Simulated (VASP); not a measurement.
# CmCrSi (P-6m2) in VASP: further runs

Runs on CmCrSi. Level: PBEsol. Tasks: single point.

Program: VASP 6.6.1. These are calculated values, not measurements. Logs are shortened: lines on timing, memory, paths and dates and some standing lists are left out, and cuts for length are marked.

## (1) The cell of the first run

Symmetry: P-6m2, No. 187, hexagonal system. The conventional cell has a = 4.223 Å, b = 4.223 Å, c = 4.548 Å, α = 90.00°, β = 90.00°, γ = 120.00°. Cm (site symmetry -6m2) has 6 Cr at 3.33 Å and 6 Si at 3.33 Å and 8 Cm at 4.22 to 4.55 Å within 4.6 Å. Cr (site symmetry -6m2) has 3 Si at 2.44 Å within 3.2 Å. Within 3.2 Å of Si (site symmetry -6m2) lie 3 Cr at 2.44 Å.

## (2) Single point, PBEsol, collinear spin, ferromagnetic start

Contents of INCAR:

```
SYSTEM = CmCrSi
ALGO = Fast ; EDIFF = 1E-6
ENCUT = 520 ; GGA = PS
ISIF = 2 ; ISMEAR = 0
ISPIN = 2 ; LASPH = .True.
LCHARG = .True. ; LELF = .True.
LMAXMIX = 6 ; LORBIT = 11
LREAL = .False. ; LVHAR = .True.
LWAVE = .False. ; MAGMOM = 7 2 0
NBANDS = 28 ; NELM = 150
PREC = Accurate ; SIGMA = 0.05
```

Contents of KPOINTS:

```
k-points
0
Gamma
  6 6 4
  0 0 0
```

Contents of POSCAR:

```
CmCrSi
1.0
    4.2231031791      0.0000000000      0.0000000000
   -2.1115515895      3.6573146358      0.0000000000
    0.0000000000      0.0000000000      4.5481005350
Cm Cr Si
1 1 1
Direct
    0.0000000000      0.0000000000      0.0000000000
    0.6666666667      0.3333333333      0.5000000000
    0.3333333333      0.6666666667      0.5000000000
```

Potentials or basis: VASP PAW PBE potentials, release 64 (Cm, Cr_pv, Si).

Launch:

```sh
$ cat potpaw_PBE.64/Cm/POTCAR potpaw_PBE.64/Cr_pv/POTCAR potpaw_PBE.64/Si/POTCAR > POTCAR
$ mpirun -np 1 vasp_std > vasp.out
```

OUTCAR:

```text
SYSTEM = CmCrSi
   EDIFF = 1E-6
   ENCUT = 520
   GGA = PS
   ISIF = 2
   ISMEAR = 0
   ISPIN = 2
   LASPH = .True.
   LORBIT = 11
   LREAL = .False.
   NELM = 150
   PREC = Accurate

 ion  position               nearest neighbor table
   1  0.000  0.000  0.000-   2 3.33   3 3.33   2 3.33   3 3.33   3 3.33   3 3.33   2 3.33   2 3.33
                             2 3.33   2 3.33   3 3.33   3 3.33
   2  0.667  0.333  0.500-   3 2.44   3 2.44   3 2.44   1 3.33   1 3.33   1 3.33   1 3.33   1 3.33
                             1 3.33
   3  0.333  0.667  0.500-   2 2.44   2 2.44   2 2.44   1 3.33   1 3.33   1 3.33   1 3.33   1 3.33
                             1 3.33

  LATTYP: Found a hexagonal cell.
 ALAT       =     4.2231031791
 C/A-ratio  =     1.0769570011

  Lattice vectors:

 A1 = (   4.2231031791,   0.0000000000,   0.0000000000)
 A2 = (  -2.1115515895,   3.6573146358,   0.0000000000)
 A3 = (   0.0000000000,   0.0000000000,   4.5481005350)

Analysis of symmetry for initial positions (statically):
=====================================================================
 Subroutine PRICEL returns:
 Original cell was already a primitive cell.

 Routine SETGRP: Setting up the symmetry group for a
 hexagonal supercell.

 Subroutine GETGRP returns: Found 12 space group operations
 (whereof 12 operations were pure point group operations)
 out of a pool of 24 trial point group operations.

The static configuration has the point symmetry D_3h.

Analysis of symmetry for dynamics (positions and initial velocities):
=====================================================================
 Subroutine PRICEL returns:
 Original cell was already a primitive cell.

 Routine SETGRP: Setting up the symmetry group for a
 hexagonal supercell.

 Subroutine GETGRP returns: Found 12 space group operations
 (whereof 12 operations were pure point group operations)
 out of a pool of 24 trial point group operations.

The dynamic configuration has the point symmetry D_3h.

Analysis of structural, dynamic, and magnetic symmetry:
=====================================================================
 Subroutine PRICEL returns:
 Original cell was already a primitive cell.

 Routine SETGRP: Setting up the symmetry group for a
 hexagonal supercell.

 Subroutine GETGRP returns: Found 12 space group operations
 (whereof 12 operations were pure point group operations)
 out of a pool of 24 trial point group operations.
[... 124 lines left out ...]
   GGA     = PS    functional components
   LHFCALC =     F    Hartree Fock is set to
   AEXX    =    0.0000 exact exchange contribution
   IVDW    =     0    specifies the selected vdW correction
   LEPSILON=     F    determine dielectric tensor
   LRPA    =     F    only Hartree local field effects (RPA)
 spin polarized calculation
 RMM-DIIS sequential band-by-band and
 Gauss-broadening in eV      SIGMA  =   0.05
  energy-cutoff  :      520.00
  volume of cell :       70.25
 maximum number of plane-waves:      1908
 NGX is ok and might be reduce to    32
   NGX = 15   NGY = 15   NGZ = 17

 number of electron      34.0000001 magnetization       0.0153020

 number of electron      34.0000001 magnetization      -0.5560373

 Free energy of the ion-electron system (eV)
  ---------------------------------------------------
  ext. energy  EPLUGINS =         0.00000000
  ---------------------------------------------------
  free energy    TOTEN  =       -28.92241270 eV

  energy without entropy =      -28.90715951  energy(sigma->0) =      -28.91478610

 E-fermi :   6.8410     XC(G=0): -10.6354

 val. band max:        6.8308872179   @ k =   0.1667   0.1667   0.0000
 cond. band min:       6.8414768210   @ k =   0.3333   0.1667   0.5000
 fundamental gap:      0.0105896031
 Fermi energy:         6.8409986198

 spin component 1

 k-point     1 :       0.0000    0.0000    0.0000
  band No.  band energies     occupation
      1     -42.6180      1.00000
      2     -35.4862      1.00000
      3     -35.4862      1.00000
      4     -35.4320      1.00000
      5     -13.0256      1.00000
      6     -12.8131      1.00000
[... 640 lines left out ...]
     27      12.2910      0.00000
     28      13.2251      0.00000
 Fermi energy:         6.8409986198

 spin component 2

 k-point     1 :       0.0000    0.0000    0.0000
  band No.  band energies     occupation
      1     -42.7582      1.00000
      2     -35.7779      1.00000
      3     -35.7779      1.00000
      4     -35.7651      1.00000
      5     -13.0416      1.00000
      6     -13.0416      1.00000
[... 640 lines left out ...]
     27      12.1653      0.00000
     28      13.2265      0.00000

------------------------ aborting loop because EDIFF is reached ----------------------------------------

  FORCE on cell =-STRESS in cart. coord.  units (eV):
  Direction    XX          YY          ZZ          XY          YZ          ZX
  --------------------------------------------------------------------------------------
  -------------------------------------------------------------------------------------
  Total       -6.9375378     -6.9375378     -9.1462435     -0.0000000     -0.0000000      0.0000000
  in kB     -158.2311081   -158.2311081   -208.6071874     -0.0000000     -0.0000000      0.0000000
  external PRESSURE =    -175.0231345 kB  Pullay stress =       0.0000000 kB

 VOLUME and BASIS-vectors are now :
 -----------------------------------------------------------------------------
  energy-cutoff  :      520.00
  volume of cell :       70.25
      direct lattice vectors                 reciprocal lattice vectors
     4.223103179  0.000000000  0.000000000     0.236792699  0.136712329  0.000000000
    -2.111551589  3.657314636  0.000000000     0.000000000  0.273424657  0.000000000
     0.000000000  0.000000000  4.548100535     0.000000000  0.000000000  0.219872009

 POSITION                                       TOTAL-FORCE (eV/Angst)
 -----------------------------------------------------------------------------------
      0.00000      0.00000      0.00000         0.000000     -0.000000      0.000000
      2.11155      1.21910      2.27405        -0.000000      0.000000      0.000000
     -0.00000      2.43821      2.27405        -0.000000      0.000000      0.000000
 -----------------------------------------------------------------------------------
    total drift:                                0.000001     -0.000001      0.000000

  FREE ENERGIE OF THE ION-ELECTRON SYSTEM (eV)
  ---------------------------------------------------
  free  energy   TOTEN  =       -28.9224126976 eV

  energy  without entropy=      -28.9071595123  energy(sigma->0) =      -28.91478610

 total charge

# of ion       s       p       d       f       tot
--------------------------------------------------
    1        2.161   6.191   0.490   7.246  16.087
    2        0.345   6.194   4.159   0.000  10.698
    3        0.774   0.861   0.000   0.000   1.635
--------------------------------------------------
tot          3.280  13.246   4.649   7.246  28.420

 magnetization (x)

# of ion       s       p       d       f       tot
--------------------------------------------------
    1       -0.001   0.006   0.003  -0.267  -0.259
    2       -0.002  -0.003  -0.301   0.000  -0.306
    3        0.002   0.009   0.000   0.000   0.012
--------------------------------------------------
tot         -0.000   0.012  -0.298  -0.267  -0.553
```

Wall time 4.4 min (1 thread of Intel Xeon 6975P-C (Granite Rapids), shared host); peak memory 0.29 GiB.

What came out:

```yaml
Free_energy: -28.9224 eV
Pressure: -17.5 GPa
Net_moment: -0.56 μB per cell
Site_moments: Cm -0.26; Cr -0.31; Si +0.01 μB
Valence_electrons_inside_the_program's_atomic_spheres: Cm 16.09; Cr 10.70; Si 1.64
```

Caveat: the magnetic or orbital state may not be the lowest; the stress differs along the axes, from -21 to -16 GPa; the PAW data sets were made with another functional, which shifts forces and pressure a little; spin-orbit coupling is left out, which moves the levels of the heavy elements.

## (3) Single point, PBEsol, collinear spin, ferrimagnetic start

This run uses another cell than the first one, of 19.00 Å³/atom.

Contents of INCAR:

```
SYSTEM = CmCrSi
PREC = Accurate ; ENCUT = 520
EDIFF = 1E-6 ; ISMEAR = 0
SIGMA = 0.05 ; LREAL = .FALSE.
LASPH = .TRUE. ; NELM = 150
ALGO = Normal ; ISIF = 2
LWAVE = .FALSE. ; LCHARG = .FALSE.
ISPIN = 2 ; MAGMOM = 7.23 -2.94 0
LORBIT = 11 ; LMAXMIX = 6
GGA = PS ; NBANDS = 28
```

Contents of KPOINTS:

```
Automatic mesh
0
G
  8 8 8
  0 0 0
```

Contents of POSCAR:

```
CmCrSi
1.0
    4.2320202479      0.0000000000      0.0000000000
   -2.1160101240      3.6650370440      0.0000000000
    0.0000000000      0.0000000000      3.6741063776
Cm Cr Si
1 1 1
Direct
    0.0000000000      0.0000000000      0.0000000000
    0.6666666667      0.3333333333      0.5000000000
    0.3333333333      0.6666666667      0.5000000000
```

Potentials or basis: VASP PAW PBE potentials, release 64 (Cm, Cr_pv, Si).

Launch:

```sh
$ cat potpaw_PBE.64/Cm/POTCAR potpaw_PBE.64/Cr_pv/POTCAR potpaw_PBE.64/Si/POTCAR > POTCAR
$ mpirun -np 1 vasp_std > vasp.out
```

It took 4.5 min on 1 thread of Intel Xeon 6975P-C (Granite Rapids), shared host; peak memory 0.32 GiB.

It converged, with:

| Item | Value |
| --- | --- |
| Free energy | -30.6566 eV |
| Pressure | -13.5 GPa |
| Net moment | 0.55 μB per cell |
| Site moments | Cm +0.31; Cr +0.32; Si -0.01 μB |
| Valence electrons inside the program's atomic spheres | Cm 16.30; Cr 10.79; Si 1.67 |

Stress tensor (GPa, compression positive):
```
-13.37   0.00   0.00
  0.00 -13.37   0.00
  0.00   0.00 -13.82
```

Levels at points of the mesh, in eV from the Fermi level:
Spin up:
```csv
k point,band 15,band 16,band 17,band 18,band 19,band 20
"(0.00, 0.00, 0.00)",-0.60,-0.46,-0.20,0.00,0.66,0.66
"(0.50, 0.00, 0.00)",-0.62,-0.26,-0.10,0.02,0.19,0.53
"(0.00, 0.00, 0.50)",-0.39,-0.39,-0.26,-0.26,-0.05,0.11
"(0.50, 0.00, 0.50)",-0.49,-0.44,0.03,0.16,0.23,0.25
```
Spin down:
```csv
k point,band 13,band 14,band 15,band 16,band 17,band 18,band 19,band 20,band 21,band 22
"(0.00, 0.00, 0.00)",-0.69,-0.69,-0.68,0.24,0.24,0.75,0.77,0.77,1.51,1.51
"(0.50, 0.00, 0.00)",-0.79,-0.44,-0.30,-0.23,-0.15,0.07,0.16,0.62,0.74,1.91
"(0.00, 0.00, 0.50)",-0.90,-0.72,-0.71,-0.32,-0.32,0.68,0.68,0.76,1.16,2.94
"(0.50, 0.00, 0.50)",-0.56,-0.50,-0.40,-0.34,0.22,0.23,0.43,0.61,0.89,0.93
```

Caveat: the magnetic or orbital state may not be the lowest; the cell stands under tension; the PAW data sets were made with another functional, which shifts forces and pressure a little; spin-orbit coupling is left out, which moves the levels of the heavy elements. The state reached can hang on the start; a lower one may exist.

## (4) Single point, PBEsol, collinear spin, ferrimagnetic start (18.98 Å³/atom)

This run uses another cell than the first one, of 18.98 Å³/atom.

Contents of INCAR:

```
SYSTEM = CmCrSi
  PREC = Accurate
  ENCUT = 520
  EDIFF = 1E-7
  ISMEAR = 0
  SIGMA = 0.05
  LREAL = .False.
  LASPH = .True.
  NELM = 150
  ALGO = Normal
  ISIF = 2
  LWAVE = .False.
  LCHARG = .False.
  ISPIN = 2
  MAGMOM = 7.23 -2.95 0
  LORBIT = 11
  LMAXMIX = 6
  GGA = PS
  NBANDS = 28
```

Contents of KPOINTS:

```
Automatic mesh
0
Gamma
  8 8 8
  0 0 0
```

Contents of POSCAR:

```
CmCrSi
1.0
    4.2330595426      0.0000000000      0.0000000000
   -2.1165297713      3.6659370996      0.0000000000
    0.0000000000      0.0000000000      3.6690969665
Cm Cr Si
1 1 1
Direct
    0.0000000000      0.0000000000      0.0000000000
    0.6666666667      0.3333333333      0.5000000000
    0.3333333333      0.6666666667      0.5000000000
```

Launch:

```sh
$ cat potpaw_PBE.64/Cm/POTCAR potpaw_PBE.64/Cr_pv/POTCAR potpaw_PBE.64/Si/POTCAR > POTCAR
$ mpirun -np 1 vasp_std > vasp.out
```

Wall time 16 min (1 thread of Intel Xeon Platinum 8259CL at 2.50GHz (Skylake/Cascade Lake), shared host); peak memory 0.33 GiB.

Results (log left out):

| Property | Result |
| --- | --- |
| Free energy | -30.6816 eV |
| Pressure | -10.1 GPa |
| Net moment | -2.23 μB per cell |
| Site moments | Cm -0.11; Cr -2.07; Si +0.06 μB |
| Valence electrons inside the program's atomic spheres | Cm 16.32; Cr 10.79; Si 1.68 |

Stress tensor (GPa, compression positive):
```
 -9.40   0.00   0.00
  0.00  -9.40   0.00
  0.00   0.00 -11.61
```

Levels at points of the mesh, in eV from the Fermi level:
Spin up:
| k point | band 13 | band 14 | band 15 | band 16 | band 17 | band 18 | band 19 | band 20 |
| --- | --- | --- | --- | --- | --- | --- | --- | --- |
| (0.00, 0.00, 0.00) | -0.49 | -0.49 | -0.24 | -0.24 | 0.08 | 0.76 | 1.44 | 1.44 |
| (0.50, 0.00, 0.00) | -0.78 | -0.62 | -0.33 | 0.07 | 0.31 | 0.64 | 0.69 | 0.77 |
| (0.00, 0.00, 0.50) | -0.43 | -0.43 | -0.26 | -0.26 | -0.01 | -0.01 | 0.21 | 0.77 |
| (0.50, 0.00, 0.50) | -0.35 | -0.31 | -0.05 | -0.03 | 0.09 | 0.39 | 0.74 | 0.77 |
Spin down:
```csv
k point,band 14,band 15,band 16,band 17,band 18,band 19,band 20,band 21,band 22,band 23
"(0.00, 0.00, 0.00)",-0.81,-0.30,-0.17,0.08,0.08,0.26,0.26,1.04,1.04,1.66
"(0.50, 0.00, 0.00)",-1.20,-0.45,-0.35,-0.23,-0.20,-0.07,0.33,0.62,1.57,1.63
"(0.00, 0.00, 0.50)",-0.94,-0.52,-0.52,-0.29,0.17,0.34,0.56,0.56,2.64,2.64
"(0.50, 0.00, 0.50)",-0.92,-0.72,-0.22,-0.17,-0.14,-0.07,0.21,0.50,0.55,0.69
```

Caveat: the magnetic or orbital state may not be the lowest; the cell stands under tension; the PAW data sets were made with another functional, which shifts forces and pressure a little; spin-orbit coupling is left out, which moves the levels of the heavy elements. The state reached can hang on the start; a lower one may exist.

## (5) Overview

| spin | cell | k mesh | gap on the mesh (eV) | pressure (GPa) | moment (μB) |
| --- | --- | --- | --- | --- | --- |
| collinear, ferromagnetic start | a = 4.223, b = 4.223, c = 4.548 Å, angles 90.0, 90.0, 120.0°, 3 atoms | 6 × 6 × 4 | none | -17.5 | 0.56 |
| collinear, ferrimagnetic start | a = 4.232, b = 4.232, c = 3.674 Å, angles 90.0, 90.0, 120.0°, 3 atoms | 8 × 8 × 8 | none | -13.5 | 0.55 |
| collinear, ferrimagnetic start | a = 4.233, b = 4.233, c = 3.669 Å, angles 90.0, 90.0, 120.0°, 3 atoms | 8 × 8 × 8 | none | -10.1 | 2.23 |

Alike in all rows: task single point; level PBEsol; potentials or basis VASP PAW PBE potentials, release 64 (Cm, Cr_pv, Si); cutoff (eV) 520; smearing gaussian 0.05 eV.

Caveats: the magnetic or orbital state may not be the lowest; the PAW data sets were made with another functional, which shifts forces and pressure a little; spin-orbit coupling is left out, which moves the levels of the heavy elements; the cell stands under tension (at least some runs); the stress differs along the axes, from -21 to -16 GPa (at least some runs).

Total energies depend on the potentials used, so only differences within one code and one set of settings carry meaning.
